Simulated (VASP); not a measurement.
# InSb in VASP: relaxation of the atoms with PBE+D3(BJ)

Aim: the relaxation of the atoms of InSb with PBE+D3(BJ).

Program: VASP 6.6.1. These are calculated values, not measurements. Logs are shortened: lines on timing, memory, paths and dates and some standing lists are left out, and cuts for length are marked.

## (1) The cell of the first run

The cell holds a slab with vacuum, 4 atoms: a = 4.645 Å, b = 4.645 Å, c = 19.049 Å, α = 90.00°, β = 90.00°, γ = 120.00°.

## (2) Relaxation of the atoms, PBE+D3(BJ) (layers slid over each other)

INCAR reads:

```
SYSTEM = InSb
ALGO = Normal
DIPOL = 0.5 0.5 0.353
EDIFF = 1E-7
EDIFFG = -0.003
ENCUT = 450
GGA = PE
GGA_COMPAT = .False.
IBRION = 2
IDIPOL = 3
ISIF = 2
ISMEAR = 0
IVDW = 12
LASPH = .True.
LCHARG = .False.
LDIPOL = .True.
LREAL = .False.
LWAVE = .False.
NELM = 120
NELMDL = -8
NELMIN = 4
NSW = 40
PREC = Accurate
SIGMA = 0.05
```

KPOINTS reads:

```
k-points
0
Gamma
  6 6 1
  0 0 0
```

POSCAR reads:

```
InSb
1.0
    4.6453220799      0.0000000000      0.0000000000
   -2.3226610400      4.0229669299      0.0000000000
    0.0000000000      0.0000000000     19.0491156800
In Sb
2 2
Selective dynamics
Direct
    0.3333333333      0.6666666667      0.2845014263  F F T
    0.3333333333      1.1666666667      0.4710775727  F F T
    0.6666666667      0.3333333333      0.2362314385  F F F
    0.6666666667      0.8333333333      0.4198357722  F F T
```

Potentials or basis: VASP PAW PBE potentials, release 64 (In_d, Sb).

The run is started by

```console
cat potpaw_PBE.64/In_d/POTCAR potpaw_PBE.64/Sb/POTCAR > POTCAR
mpirun -np 1 vasp_std > vasp.out
```

OUTCAR:

```text
SYSTEM = InSb
   EDIFF = 1E-7
   EDIFFG = -0.003
   ENCUT = 450
   GGA = PE
   IBRION = 2
   ISIF = 2
   ISMEAR = 0
   IVDW = 12
   LASPH = .True.
   LREAL = .False.
   NELM = 120
   NELMDL = -8
   NELMIN = 4
   NSW = 40
   PREC = Accurate
 IVDW          = 12

 ion  position               nearest neighbor table
   1  0.333  0.667  0.285-   3 2.84   3 2.84   3 2.84   4 2.91
   2  0.333  0.167  0.471-   4 2.85   4 2.85   4 2.85
   3  0.667  0.333  0.236-   1 2.84   1 2.84   1 2.84
   4  0.667  0.833  0.420-   2 2.85   2 2.85   2 2.85   1 2.91

  LATTYP: Found a hexagonal cell.
 ALAT       =     4.6453220799
 C/A-ratio  =     4.1007093485

  Lattice vectors:

 A1 = (   4.6453220799,   0.0000000000,   0.0000000000)
 A2 = (  -2.3226610400,   4.0229669299,   0.0000000000)
 A3 = (   0.0000000000,   0.0000000000,  19.0491156800)

Analysis of symmetry for initial positions (statically):
=====================================================================
 Subroutine PRICEL returns:
 Original cell was already a primitive cell.

 Routine SETGRP: Setting up the symmetry group for a
 hexagonal supercell.

 Subroutine GETGRP returns: Found  2 space group operations
 (whereof  2 operations were pure point group operations)
 out of a pool of 24 trial point group operations.

The static configuration has the point symmetry C_1h.

Analysis of symmetry for dynamics (positions and initial velocities):
=====================================================================
 Subroutine PRICEL returns:
 Original cell was already a primitive cell.

 Routine SETGRP: Setting up the symmetry group for a
 hexagonal supercell.

 Subroutine GETGRP returns: Found  2 space group operations
 (whereof  2 operations were pure point group operations)
 out of a pool of 24 trial point group operations.

The dynamic configuration has the point symmetry C_1h.

Analysis of constrained symmetry for selective dynamics:
=====================================================================
 Subroutine PRICEL returns:
 Original cell was already a primitive cell.

 Routine SETGRP: Setting up the symmetry group for a
 hexagonal supercell.

 Subroutine GETGRP returns: Found  2 space group operations
 (whereof  2 operations were pure point group operations)
 out of a pool of 24 trial point group operations.

The constrained configuration has the point symmetry C_1h.

 Subroutine INISYM returns: Found  2 space group operations
 (whereof  2 operations are pure point group operations),
 and found     1 'primitive' translations

----------------------------------------------------------------------------------------

                                     Primitive cell

  volume of cell :     355.9894

  direct lattice vectors                    reciprocal lattice vectors
     4.645322080  0.000000000  0.000000000     0.215270326  0.124286381  0.000000000
    -2.322661040  4.022966930  0.000000000     0.000000000  0.248572762  0.000000000
     0.000000000  0.000000000 19.049115680     0.000000000  0.000000000  0.052495875

  length of vectors
     4.645322080  4.645322080 19.049115680     0.248572762  0.248572762  0.052495875

  position of ions in fractional coordinates (direct lattice)
     0.333333333  0.666666667  0.284501426
     0.333333333  0.166666667  0.471077573
     0.666666667  0.333333333  0.236231438
     0.666666667  0.833333333  0.419835772

  ion indices of the primitive-cell ions
   primitive index   ion index
                 1           1
                 2           2
                 3           3
                 4           4

----------------------------------------------------------------------------------------

 KPOINTS: k-points

Automatic generation of k-mesh.
 Grid dimensions read from file:
 generate k-points for:    6    6    1

 Generating k-lattice:

  Cartesian coordinates                     Fractional coordinates (reciprocal lattice)
     0.035878388  0.020714397  0.000000000     0.166666667  0.000000000  0.000000000
     0.000000000  0.041428794  0.000000000     0.000000000  0.166666667  0.000000000
     0.000000000  0.000000000  0.052495875     0.000000000  0.000000000  1.000000000

  Length of vectors
     0.041428794  0.041428794  0.052495875

  Shift w.r.t. Gamma in fractional coordinates (k-lattice)
     0.000000000  0.000000000  0.000000000

 Subroutine IBZKPT returns following result:
 ===========================================

 Found     13 irreducible k-points:

 Following reciprocal coordinates:
            Coordinates               Weight
  0.000000  0.000000  0.000000      1.000000
  0.166667 -0.000000  0.000000      2.000000
  0.000000  0.166667  0.000000      4.000000
  0.333333  0.000000  0.000000      2.000000
  0.000000  0.333333  0.000000      4.000000
  0.500000  0.000000  0.000000      1.000000
  0.000000  0.500000  0.000000      2.000000
  0.166667  0.166667  0.000000      4.000000
 -0.166667  0.333333  0.000000      2.000000
  0.333333  0.166667  0.000000      4.000000
 -0.166667  0.500000  0.000000      4.000000
  0.500000  0.333333  0.000000      4.000000
  0.333333  0.333333  0.000000      2.000000
   k-points           NKPTS =     13   k-points in BZ     NKDIM =     13   number of bands    NBANDS=     22
   number of dos      NEDOS =    301   number of ions     NIONS =      4
   total plane-waves  NPLWV = 143360
   dimension x,y,z NGX =    32 NGY =   32 NGZ =  140
   dimension x,y,z NGXF=    64 NGYF=   64 NGZF=  280
   ions per type =               2   2
   NGX,Y,Z   is equivalent  to a cutoff of  11.45, 11.45, 12.22 a.u.
   NGXF,Y,Z  is equivalent  to a cutoff of  22.90, 22.90, 24.44 a.u.
 SYSTEM =  InSb
   PREC   = accura    normal or accurate (medium, high low for compatibility)
   ISTART =      0    job   : 0-new  1-cont  2-samecut
   ICHARG =      2    charge: 1-file 2-atom 10-const
   ISPIN  =      1    spin polarized calculation?
   LNONCOLLINEAR =      F non collinear calculations
   LSORBIT =      F    spin-orbit coupling
   LASPH  =      T    aspherical Exc in radial PAW
   ENCUT  =  450.0 eV  33.07 Ry    5.75 a.u.   8.03  8.03 32.95*2*pi/ulx,y,z
   NELM   =    120;   NELMIN=  4; NELMDL= -8     # of ELM steps
   EDIFF  = 0.1E-06   stopping-criterion for ELM
   LREAL  =      F    real-space projection
   EDIFFG = -.3E-02   stopping-criterion for IOM
   NSW    =     40    number of steps for IOM
   IBRION =      2    ionic relax: 0-MD 1-quasi-New 2-CG
   NFREE  =      1    steps in history (QN), initial steepest desc. (CG)
   ISIF   =      2    stress and relaxation
   ISYM   =      2    0-nonsym 1-usesym 2-fastsym
   POTIM  = 0.5000    time-step for ionic-motion
   TEBEG  =    0.0;   TEEND  =   0.0 temperature during run
   PSTRESS=    0.0 pullay stress
   NELECT =      36.0000    total number of electrons
   NUPDOWN=      -1.0000    fix difference up-down
   EMIN   =  10.00;   EMAX   =-10.00  energy-range for DOS
   EFERMI =   0.00;   METHOD = LEGACY
   ISMEAR =     0;   SIGMA  =   0.05  broadening in eV -4-tet -1-fermi 0-gaus
   EFERMI_NEDOS =   21; number of points for ismear=-14 and -15
   IALGO  =     38    algorithm
   IMIX   =      4    mixing-type and parameters
     AMIX     =   0.40;   BMIX     =  1.00
     AMIX_MAG =   1.60;   BMIX_MAG =  1.00
  volume/ion in A,a.u.               =      89.00       600.58
  Fermi-wavevector in a.u.,A,eV,Ry     =   0.762717  1.441326  7.915011  0.581737
  Thomas-Fermi vector in A             =   1.862240
   LORBIT       =      0    0 simple, 1 ext, 2 COOP (PROOUT), +10 PAW based schemes
   GGA     = PE    functional components
   LHFCALC =     F    Hartree Fock is set to
   AEXX    =    0.0000 exact exchange contribution
   IVDW    =    12    specifies the selected vdW correction
   LEPSILON=     F    determine dielectric tensor
   LRPA    =     F    only Hartree local field effects (RPA)
 conjugate gradient relaxation of ions
 non-spin polarized calculation
 Gauss-broadening in eV      SIGMA  =   0.05
  energy-cutoff  :      450.00
  volume of cell :      355.99
 maximum number of plane-waves:      7750
   NGX = 17   NGY = 17   NGZ = 65

--------------------------------------- Ionic step        1  -------------------------------------------

 number of electron      35.9999988 magnetization

 Free energy of the ion-electron system (eV)
  ---------------------------------------------------
  ext. energy  EPLUGINS =         0.00000000
  ---------------------------------------------------
  free energy    TOTEN  =       -12.50578453 eV

  energy without entropy =      -12.50578073  energy(sigma->0) =      -12.50578263

------------------------ aborting loop because EDIFF is reached ----------------------------------------

 Edisp (eV)   -0.92099

 E8    (eV) :    -0.4638

  FORCE on cell =-STRESS in cart. coord.  units (eV):
  Direction    XX          YY          ZZ          XY          YZ          ZX
  --------------------------------------------------------------------------------------
  -------------------------------------------------------------------------------------
  Total      -0.53092    -0.04448     0.75267    -0.42127    -0.06687    -0.11583
  in kB      -2.38946    -0.20019     3.38747    -1.89596    -0.30097    -0.52129
  external pressure =        0.27 kB  Pullay stress =        0.00 kB
[... 103 lines left out ...]
  FREE ENERGIE OF THE ION-ELECTRON SYSTEM (eV)
  ---------------------------------------------------
  free  energy   TOTEN  =       -13.4588000332 eV

  energy  without entropy=      -13.4588000330  energy(sigma->0) =      -13.45880003

[... ionic steps 4 to 11 ...]

--------------------------------------- Ionic step       12  -------------------------------------------

 number of electron      35.9999984 magnetization

------------------------ aborting loop because EDIFF is reached ----------------------------------------

 Edisp (eV)   -0.90313

 E8    (eV) :    -0.4539
[... 73 lines left out ...]
  energy  without entropy=      -13.4630748628  energy(sigma->0) =      -13.46307487

--------------------------------------- Ionic step       14  -------------------------------------------

 number of electron      35.9999985 magnetization

 dipolmoment           0.000000      0.000000     -0.136117 electrons x Angstroem

 Free energy of the ion-electron system (eV)
  ---------------------------------------------------
  ext. energy  EPLUGINS =         0.00000000
  ---------------------------------------------------
  free energy    TOTEN  =       -12.55982270 eV

  energy without entropy =      -12.55982269  energy(sigma->0) =      -12.55982270

 E-fermi :  -0.5614     XC(G=0):  -4.0269

 val. band max:       -0.7392899858   @ k =   0.0000   0.0000   0.0000
 cond. band min:      -0.3768738805   @ k =   0.0000   0.0000   0.0000
 fundamental gap:      0.3624161053
 Fermi energy:        -0.5614454955

 k-point     1 :       0.0000    0.0000    0.0000
  band No.  band energies     occupation
      1     -15.6447      2.00000
      2     -15.5971      2.00000
      3     -15.5957      2.00000
      4     -15.5299      2.00000
      5     -15.5170      2.00000
      6     -15.0746      2.00000
[... 314 lines left out ...]
     21       3.1385      0.00000
     22       3.5222      0.00000

------------------------ aborting loop because EDIFF is reached ----------------------------------------

 vacuum level on the upper side and lower side of the slab       (xc-potential included)        -0.655         0.625

 Edisp (eV)   -0.90326

 E8    (eV) :    -0.4540

  FORCE on cell =-STRESS in cart. coord.  units (eV):
  Direction    XX          YY          ZZ          XY          YZ          ZX
  --------------------------------------------------------------------------------------
  -------------------------------------------------------------------------------------
  Total      -0.34477     0.16728    -0.01711    -0.44345    -0.24164    -0.41853
  in kB      -1.55170     0.75288    -0.07700    -1.99583    -1.08753    -1.88365
  external pressure =       -0.29 kB  Pullay stress =        0.00 kB
[... 19 lines left out ...]
  FREE ENERGIE OF THE ION-ELECTRON SYSTEM (eV)
  ---------------------------------------------------
  free  energy   TOTEN  =       -13.4630794811 eV

  energy  without entropy=      -13.4630794760  energy(sigma->0) =      -13.46307948

 reached required accuracy - stopping structural energy minimisation

 vacuum level on the upper side and lower side of the slab         2.917         4.235
```

Run time: 27 min. Hardware: 1 thread of AMD EPYC 7R13, shared host; peak memory 0.45 GiB.

What came out:

* Free energy: -13.4631 eV
* Energy gained by relaxing: 9.1 meV/atom
* Ionic steps: 14
* Band gap on the k mesh: 0.36 eV
* Dispersion energy per atom: -0.226 eV

The path:
| step | energy change (eV) | largest force on free atoms (eV/Å) | pressure (GPa) |
| --- | --- | --- | --- |
| 1 | 0.0000 | 0.4741 | 0.03 |
| 2 | -0.0143 | 0.3534 | 0.04 |
| 3 | -0.0320 | 0.0757 | 0.10 |
| 4 | -0.0324 | 0.0607 | 0.11 |
| 5 | -0.0325 | 0.0648 | 0.11 |
| 6 | -0.0329 | 0.0587 | 0.10 |
| 7 | -0.0339 | 0.0420 | 0.07 |
| 8 | -0.0353 | 0.0311 | 0.03 |
| 9 | -0.0355 | 0.0569 | -0.06 |
| 10 | -0.0359 | 0.0367 | -0.02 |
| 11 | -0.0363 | 0.0083 | -0.03 |
| 12 | -0.0363 | 0.0059 | -0.03 |
| 13 | -0.0363 | 0.0046 | -0.03 |
| 14 | -0.0363 | 0.0011 | -0.03 |

Final structure:
```cif
data_structure
_symmetry_space_group_name_H-M 'P 1'
_symmetry_Int_Tables_number 1
_cell_length_a 4.6453
_cell_length_b 4.6453
_cell_length_c 19.0491
_cell_angle_alpha 90.000
_cell_angle_beta 90.000
_cell_angle_gamma 120.000
_cell_volume 355.99
loop_
_atom_site_label
_atom_site_type_symbol
_atom_site_fract_x
_atom_site_fract_y
_atom_site_fract_z
_atom_site_occupancy
In1 In 0.33333 0.66667 0.28271 1
In2 In 0.33333 0.16667 0.47413 1
Sb1 Sb 0.66667 0.33333 0.23623 1
Sb2 Sb 0.66667 0.83333 0.42839 1
```

Caveat: the cell differs from its parent crystal (layers slid over each other); semilocal functionals underestimate gaps, and a narrow one can read as zero; spin-orbit coupling is left out, which moves the levels of the heavy elements.
